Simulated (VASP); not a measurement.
SiCl5: single point with PBE

The system is SiCl5.

```xyz
6
Lattice="5.1214 0.0000 0.0000 -2.5607 4.4353 0.0000 0.0000 0.0000 7.7229" Properties=species:S:1:pos:R:3 pbc="T T T"
Si    0.0000    0.0000    0.0000
Cl    0.0000    2.9569    0.0000
Cl    2.5607    1.4784    0.0000
Cl    2.5607    0.0000    3.8614
Cl    1.2804    2.2176    3.8614
Cl   -1.2804    2.2176    3.8614
```

The cell was generated, and may not be a known phase.

| Property | Result |
| --- | --- |
| Program | VASP 6.6.1 |
| Task | single point |
| Functional | PBE |
| Potentials or basis | VASP PAW PBE potentials, release 64 (Si, Cl) |
| Cutoff | 500 eV |
| k mesh | 3 × 3 × 3 |
| Occupations | gaussian, width 0.2 eV |
| Spin | no spin polarisation |

- Pressure: 0.0 GPa
- Band gap on the k mesh: zero (an odd number of electrons rules out a gap without spin polarisation)

Stress tensor (GPa, compression positive):
```
-0.10  0.00  0.00
 0.00 -0.10  0.00
 0.00  0.00  0.10
```

Levels at points of the mesh, in eV from the Fermi level:
```csv
k point,band 16,band 17,band 18,band 19,band 20,band 21,band 22,band 23
"(0.00, 0.00, 0.00)",-0.85,-0.77,-0.77,1.50,1.53,2.38,2.38,3.53
```

It took 36 s on 1 thread of Intel Xeon 8481C, on a shared host, peak memory 0.27 GiB.

Caveat: the k points lie up to 0.47 Å⁻¹ apart, too coarse for converged energies and pressures of a metal; this functional lacks dispersion, which binds layers or chains, so the pressure and a relaxed spacing across them are unreliable; an odd number of electrons without spin polarisation forces a metal; a magnetic or distorted state may lie lower.
